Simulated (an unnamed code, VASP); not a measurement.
## Two plane-wave programs on GaBiP4

File INCAR:

```
SYSTEM = GaBiP4
ALGO = Normal
EDIFF = 1E-6
EDIFFG = -0.01
ENCUT = 600
GGA = PE
IBRION = 2
ISIF = 3
ISMEAR = 0
LASPH = .True.
LCHARG = .False.
LREAL = .False.
LWAVE = .False.
NELM = 100
NSW = 100
PREC = Accurate
SIGMA = 0.1
```

The input KPOINTS:

```
k-points
0
Gamma
  8 8 8
  0 0 0
```

Contents of POSCAR:

```
GaBiP4
1.0
    0.0000000000      4.0205858803      4.0205858803
    4.0205858803      0.0000000000      4.0205858803
    4.0205858803      4.0205858803      0.0000000000
Ga Bi P
1 1 4
Direct
    0.2500000000      0.2500000000      0.2500000000
    0.0000000000      0.0000000000      0.0000000000
    0.6008216318      0.1975351045      0.6008216318
    0.6008216318      0.6008216318      0.1975351045
    0.6008216318      0.6008216318      0.6008216318
    0.1975351045      0.6008216318      0.6008216318
```

Input for the unnamed code:

```yaml
crystal:
  lattice:
    - [0.0, 4.0205858803, 4.0205858803]
    - [4.0205858803, 0.0, 4.0205858803]
    - [4.0205858803, 4.0205858803, 0.0]
  atoms:
    - { symbol: Ga, position: [0.25, 0.25, 0.25] }
    - { symbol: Bi, position: [0.0, 0.0, 0.0] }
    - { symbol: P, position: [0.6008216318, 0.1975351045, 0.6008216318] }
    - { symbol: P, position: [0.6008216318, 0.6008216318, 0.1975351045] }
    - { symbol: P, position: [0.6008216318, 0.6008216318, 0.6008216318] }
    - { symbol: P, position: [0.1975351045, 0.6008216318, 0.6008216318] }
basis:
  ecutwfc: 420
kpoints:
  mp_grid: { grid: [8, 8, 8] }
hamiltonian:
  xc: pbe
scf:
  occupations: { method: gaussian, width: 0.1 }
output:
  forces: true
  stress: true
  eigenvalues: true
relax:
  adjacent_minimum: "off"
  f_tol: 0.01
  max_steps: 80
  cell: { stress_tol: 0.05 }
```

Alike in both runs: task relaxation of cell and atoms; functional PBE; k mesh 8 × 8 × 8; occupations gaussian, width 0.1 eV; no spin polarisation.

```csv
,VASP,unnamed code
version,VASP 6.6.1,unnamed code
potentials or method,"VASP PAW PBE potentials, release 64 (Ga_d, Bi_d, P)","scalar-relativistic, plane waves, PAW"
plane-wave cutoff (eV),600,420
valence electrons in the cell,48,48
```

VASP gave:

* gap on the k mesh at the Fermi level, each at its own relaxed structure (eV): none
* relaxed volume (Å³/atom): 21.74
* relaxed length of the cell vector where the two differ most in proportion (Å): 5.693

Which values does the unnamed code return?

gap on the k mesh at the Fermi level, each at its own relaxed structure (eV): none; relaxed volume (Å³/atom): 21.66; relaxed length of the cell vector where the two differ most in proportion (Å): 5.686.

A gap of «none» marks a metal or a gap that the smearing closes.

Neither program's run includes spin-orbit coupling.

Run times:

|  | unnamed code | VASP |
| --- | --- | --- |
| wall time | 23 s | not given |
| run on | 1 thread | 1 core |
| processor | Arm Neoverse V2 | Intel Xeon 8259CL |
| launch command | `dft run input.yaml --threads 1 --pin off --max-ram 2560MiB --backend cpu --events-out ev --progress --plain --runs-dir out` | `mpirun -np 1 vasp_std > vasp.out` |

Each run was timed once on a host shared with other jobs, which can slow it. The unnamed code's time covers its whole relaxation, of 2 steps. The unnamed code was a development build.
